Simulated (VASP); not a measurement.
BaCoO3, 10 atoms in the cell. It takes space group P6_3/mmc (No. 194, hexagonal). The conventional cell has a = 5.590 Å, b = 5.590 Å, c = 4.820 Å, α = 90.00°, β = 90.00°, γ = 120.00°. Within 3.7 Å of Ba (site symmetry -6m2) lie 12 O at 2.79 to 2.90 Å and 6 Co at 3.45 Å. Co (site symmetry -3m) has 6 O at 2.01 Å and 2 Co at 2.41 Å within 2.7 Å. Within 3.0 Å of O (site symmetry mm2) lie 2 Co at 2.01 Å and 8 O at 2.79 to 2.90 Å and 4 Ba at 2.79 to 2.90 Å. 

| Item | Value |
| --- | --- |
| Program | VASP 6.6.1 |
| Task | single point |
| Functional | PBEsol |
| Potentials or basis | VASP PAW PBE potentials, release 64 (Ba_sv, Co, O) |
| Cutoff | 520 eV |
| k mesh | 5 × 5 × 5 |
| Occupations | fermi-dirac, width 0.05 eV |
| Spin | collinear spin, ferromagnetic start |
| Starting moments | [0.0, 0.0, 0.5, 0.5, 0.0, 0.0, 0.0, 0.0, 0.0, 0.0] μB |
| Fixed moment | 1 μB |
| Dipole correction | no |
| Further INCAR settings | ALGO = Normal; EDIFF = 1e-07; NBANDS = 52 |

Potentials or basis: VASP PAW PBE potentials, release 64 (Ba_sv, Co, O).

The run is started by

```sh
$ cat potpaw_PBE.64/Ba_sv/POTCAR potpaw_PBE.64/Co/POTCAR potpaw_PBE.64/O/POTCAR > POTCAR
$ mpirun -np 1 vasp_std > vasp.out
```

Hardware: 1 thread of Intel Xeon 8481C, with other jobs on the host.

How long does it take, and how much memory?

It took 6.4 min on 1 thread of Intel Xeon 8481C, on a shared host, peak memory 0.39 GiB. Counts: scf iterations 21, k points 15.
